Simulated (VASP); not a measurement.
Input of a VASP 6.6.1 run:

INCAR

```
SYSTEM = B2AsN
ALGO = Normal
EDIFF = 1E-6
ENCUT = 600
GGA = PE
GGA_COMPAT = .False.
ISIF = 2
ISMEAR = -1
LASPH = .True.
LCHARG = .False.
LREAL = .False.
LWAVE = .False.
NBANDS = 16
NELM = 120
PREC = Accurate
SIGMA = 0.02
```

KPOINTS

```
k-points
0
Gamma
  6 6 4
  0 0 0
```

The input POSCAR:

```
B2AsN
1.0
    2.9886495554      0.0000000000      0.0000000000
    0.0000000000      2.9886495554      0.0000000000
    0.0000000000      0.0000000000      4.2744726611
N B As
1 2 1
Direct
    0.0000000000      0.0000000000      0.0000000000
    0.0000000000      0.5000000000      0.8013540284
    0.5000000000      0.0000000000      0.1986459716
    0.5000000000      0.5000000000      0.5000000000
```

Potentials or basis: VASP PAW PBE potentials, release 64 (N, B, As).

Command:

```console
$ cat potpaw_PBE.64/N/POTCAR potpaw_PBE.64/B/POTCAR potpaw_PBE.64/As/POTCAR > POTCAR
$ mpirun -np 1 vasp_std > vasp.out
```

Problem. What does it give for the pressure?

Solution. 3.5 GPa.

Problem. Predict the band gap on the k mesh.

Solution. Zero (filled and empty bands touch).

Problem. Predict the largest force.

Solution. 0.384 eV/Å.

Forces in eV/Å, atoms in the order of the input:
```
N    0.000  0.000  0.000
B    0.000  0.000  0.384
B    0.000  0.000 -0.384
As   0.000  0.000  0.000
```

Caveat: the k points lie up to 0.37 Å⁻¹ apart; semilocal functionals underestimate gaps, and a narrow one can read as zero.

Cost: the PBE single point behind this (4 atoms in its input) took 28 s of wall time on one MPI rank of Intel Xeon 8481C. The host was shared with other jobs, which can slow a run.
